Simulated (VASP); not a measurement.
# C in VASP: single point with PBEsol+D4

Aim: the single point of C with PBEsol+D4.

Everything below comes from runs of VASP 6.6.1. Logs are shortened: lines on timing, memory, paths and dates and some standing lists are left out, and cuts for length are marked.

### 1 The cell of the first run

The cell holds a sheet with vacuum, 2 atoms: a = 2.457 Å, b = 2.457 Å, c = 23.800 Å, α = 90.00°, β = 90.00°, γ = 120.00°.

### 2 Single point, PBEsol+D4

Input file INCAR:

```
  PREC = Accurate
  ENCUT = 520
  EDIFF = 1E-6
  ISMEAR = 0
  SIGMA = 0.03
  LREAL = False
  LASPH = True
  NELM = 120
  ALGO = Normal
  ISIF = 2
  LWAVE = False
  LCHARG = True
  LDIPOL = True
  IDIPOL = 3
  DIPOL = 0.5 0.5 0.294
  GGA = PS
  IVDW = 13
  LELF = True
  LVHAR = True
  LVACPOTAV = True
  NBANDS = 11
  GGA_COMPAT = False
  NELMDL = -8
```

Input file KPOINTS:

```
Automatic mesh
0
Gamma
  18 18 1
```

Input file POSCAR:

```
C
1.0
    2.4568680618      0.0000000000      0.0000000000
   -1.2284340309      2.1277101553      0.0000000000
    0.0000000000      0.0000000000     23.8000000000
C
2
Direct
    0.3333333333      0.6666666667      0.2941176471
    0.6666666667      0.3333333333      0.2941176471
```

Potentials or basis: VASP PAW PBE potentials, release 64 (C).

Command:

```bash
$ cat potpaw_PBE.64/C/POTCAR > POTCAR
$ mpirun -np 1 vasp_std > vasp.out
```

OUTCAR:

```text
PREC = Accurate
   ENCUT = 520
   EDIFF = 1E-6
   ISMEAR = 0
   LREAL = False
   LASPH = True
   NELM = 120
   ISIF = 2
   GGA = PS
   IVDW = 13
   NELMDL = -8

 ion  position               nearest neighbor table
   1  0.333  0.667  0.294-   2 1.42   2 1.42   2 1.42
   2  0.667  0.333  0.294-   1 1.42   1 1.42   1 1.42

  LATTYP: Found a hexagonal cell.
 ALAT       =     2.4568680618
 C/A-ratio  =     9.6871298748

  Lattice vectors:

 A1 = (   2.4568680618,   0.0000000000,   0.0000000000)
 A2 = (  -1.2284340309,   2.1277101553,   0.0000000000)
 A3 = (   0.0000000000,   0.0000000000,  23.8000000000)

Analysis of symmetry for initial positions (statically):
=====================================================================
 Subroutine PRICEL returns:
 Original cell was already a primitive cell.

 Routine SETGRP: Setting up the symmetry group for a
 hexagonal supercell.

 Subroutine GETGRP returns: Found 24 space group operations
 (whereof 12 operations were pure point group operations)
 out of a pool of 24 trial point group operations.

The static configuration has the point symmetry C_6v.
 The point group associated with its full space group is D_6h.

Analysis of symmetry for dynamics (positions and initial velocities):
=====================================================================
 Subroutine PRICEL returns:
 Original cell was already a primitive cell.

 Routine SETGRP: Setting up the symmetry group for a
 hexagonal supercell.

 Subroutine GETGRP returns: Found 24 space group operations
 (whereof 12 operations were pure point group operations)
 out of a pool of 24 trial point group operations.

The dynamic configuration has the point symmetry C_6v.
 The point group associated with its full space group is D_6h.

 Subroutine INISYM returns: Found 24 space group operations
 (whereof 12 operations are pure point group operations),
 and found     1 'primitive' translations

----------------------------------------------------------------------------------------

                                     Primitive cell

  volume of cell :     124.4146

  direct lattice vectors                    reciprocal lattice vectors
     2.456868062  0.000000000  0.000000000     0.407022264  0.234994413  0.000000000
    -1.228434031  2.127710155  0.000000000     0.000000000  0.469988827  0.000000000
     0.000000000  0.000000000 23.800000000     0.000000000  0.000000000  0.042016807

  length of vectors
     2.456868062  2.456868062 23.800000000     0.469988827  0.469988827  0.042016807

  position of ions in fractional coordinates (direct lattice)
     0.333333333  0.666666667  0.294117647
     0.666666667  0.333333333  0.294117647

  ion indices of the primitive-cell ions
[... 92 lines left out ...]
   IALGO  =     38    algorithm
   IMIX   =      4    mixing-type and parameters
     AMIX     =   0.40;   BMIX     =  1.00
     AMIX_MAG =   1.60;   BMIX_MAG =  1.00
  volume/ion in A,a.u.               =      62.21       419.80
  Fermi-wavevector in a.u.,A,eV,Ry     =   0.655865  1.239405  5.852666  0.430159
  Thomas-Fermi vector in A             =   1.726876
   LORBIT       =      0    0 simple, 1 ext, 2 COOP (PROOUT), +10 PAW based schemes
   GGA     = PS    functional components
   LHFCALC =     F    Hartree Fock is set to
   AEXX    =    0.0000 exact exchange contribution
   IVDW    =    13    specifies the selected vdW correction
   LEPSILON=     F    determine dielectric tensor
   LRPA    =     F    only Hartree local field effects (RPA)
 non-spin polarized calculation
 Gauss-broadening in eV      SIGMA  =   0.03
  energy-cutoff  :      520.00
  volume of cell :      124.41
 maximum number of plane-waves:      3401
   NGX =  9   NGY =  9   NGZ = 89

 dipolmoment           0.000000      0.000000     -0.000000 electrons x Angstroem

 number of electron       7.9999997 magnetization

 dipolmoment           0.000000      0.000000      0.000002 electrons x Angstroem

 Free energy of the ion-electron system (eV)
  ---------------------------------------------------
  ext. energy  EPLUGINS =         0.00000000
  ---------------------------------------------------
  free energy    TOTEN  =       -19.28181873 eV

  energy without entropy =      -19.28160977  energy(sigma->0) =      -19.28171425

 E-fermi :  -3.0271     XC(G=0):  -1.8297

 val. band max:       -3.0271371938   @ k =   0.3333   0.3333   0.0000
 cond. band min:      -3.0271371889   @ k =   0.3333   0.3333   0.0000
 fundamental gap:      0.0000000050
 Fermi energy:        -3.0271371914

 k-point     1 :       0.0000    0.0000    0.0000
  band No.  band energies     occupation
      1     -22.6006      2.00000
      2     -10.7510      2.00000
      3      -6.0290      2.00000
      4      -6.0290      2.00000
      5       0.3424      0.00000
      6       1.1180      0.00000
      7       1.3455      0.00000
      8       1.9500      0.00000
      9       2.2839      0.00000
     10       3.4053      0.00000
     11       3.8363      0.00000
[... 309 lines left out ...]
 k-point    24 :       0.3889    0.1111    0.0000
  band No.  band energies     occupation
      1     -17.8697      2.00000
      2     -15.2619      2.00000
      3     -10.2910      2.00000
      4      -5.5906      2.00000
      5      -0.8928      0.00000
      6       5.7004      0.00000
      7       6.9598      0.00000
      8       7.7641      0.00000
      9       8.2035      0.00000
     10       8.6877      0.00000
     11       9.0828      0.00000

 [... further k-points ...]

------------------------ aborting loop because EDIFF is reached ----------------------------------------

  DFT-D4 for vdW energy calculation

  Edisp (eV):   -0.09775

  FORCE on cell =-STRESS in cart. coord.  units (eV):
  Direction    XX          YY          ZZ          XY          YZ          ZX
  --------------------------------------------------------------------------------------
  -------------------------------------------------------------------------------------
  Total       0.12327     0.12327    -0.01069     0.00000     0.00000     0.00000
  in kB       1.58738     1.58738    -0.13760     0.00000     0.00000     0.00000
  external pressure =        1.01 kB  Pullay stress =        0.00 kB

 VOLUME and BASIS-vectors are now :
 -----------------------------------------------------------------------------
  energy-cutoff  :      520.00
  volume of cell :      124.41
      direct lattice vectors                 reciprocal lattice vectors
     2.456868062  0.000000000  0.000000000     0.407022264  0.234994413  0.000000000
    -1.228434031  2.127710155  0.000000000     0.000000000  0.469988827  0.000000000
     0.000000000  0.000000000 23.800000000     0.000000000  0.000000000  0.042016807

 POSITION                                       TOTAL-FORCE (eV/Angst)
 -----------------------------------------------------------------------------------
     -0.00000      1.41847      7.00000        -0.000000      0.000000      0.000000
      1.22843      0.70924      7.00000         0.000000     -0.000000      0.000000
 -----------------------------------------------------------------------------------
    total drift:                                0.000000      0.000000      0.000019

  FREE ENERGIE OF THE ION-ELECTRON SYSTEM (eV)
  ---------------------------------------------------
  free  energy   TOTEN  =       -19.3795653901 eV

  energy  without entropy=      -19.3793564310  energy(sigma->0) =      -19.37946091

 vacuum level on the upper side and lower side of the slab         1.272         1.272
```

OSZICAR:

```text
N       E                     dE             d eps       ncg     rms          rms(c)
DAV:   1     0.514060122480E+02    0.51406E+02   -0.32400E+03   846   0.515E+02
[... 14 lines left out ...]
DAV:  16    -0.192810532825E+02   -0.31717E-03   -0.23968E-05  1064   0.238E-02    0.784E-03
DAV:  17    -0.192816331981E+02   -0.57992E-03   -0.72272E-05   933   0.291E-02    0.733E-03
DAV:  18    -0.192817819245E+02   -0.14873E-03   -0.10101E-05   944   0.107E-02    0.264E-03
DAV:  19    -0.192818026548E+02   -0.20730E-04   -0.12778E-06   970   0.447E-03    0.203E-03
DAV:  20    -0.192818162272E+02   -0.13572E-04   -0.22040E-07   948   0.200E-03    0.237E-04
DAV:  21    -0.192818177488E+02   -0.15216E-05   -0.63281E-09  1020   0.392E-04    0.182E-04
DAV:  22    -0.192818187311E+02   -0.98228E-06   -0.10754E-08   904   0.313E-04
   1 F= -.19379565E+02 E0= -.19379461E+02  d E =-.208959E-03
```

stdout:

```text
POSCAR found type information on POSCAR C
 POSCAR found :  1 types and       2 ions
 scaLAPACK will be used
 -----------------------------------------------------------------------------
[... 23 lines left out ...]
|     Did not find any points to average over, which means that no vacuum     |
|     field-free region was found. Please increase the size of  your cell     |
|     in the dimension of the dipole correction to obtain accurate            |
|     workfunction values.                                                    |
|                                                                             |
 -----------------------------------------------------------------------------
```

Wall time 1.7 min (1 thread of Intel Xeon 8481C, shared host); peak memory 0.23 GiB.

Results:

| Property | Result |
| --- | --- |
| Free energy | -19.3796 eV |
| Band gap on the k mesh | zero (filled and empty bands touch) |
| Dispersion energy per atom | -0.049 eV |

Caveat: the PAW data sets were made with another functional, which shifts forces and pressure a little.
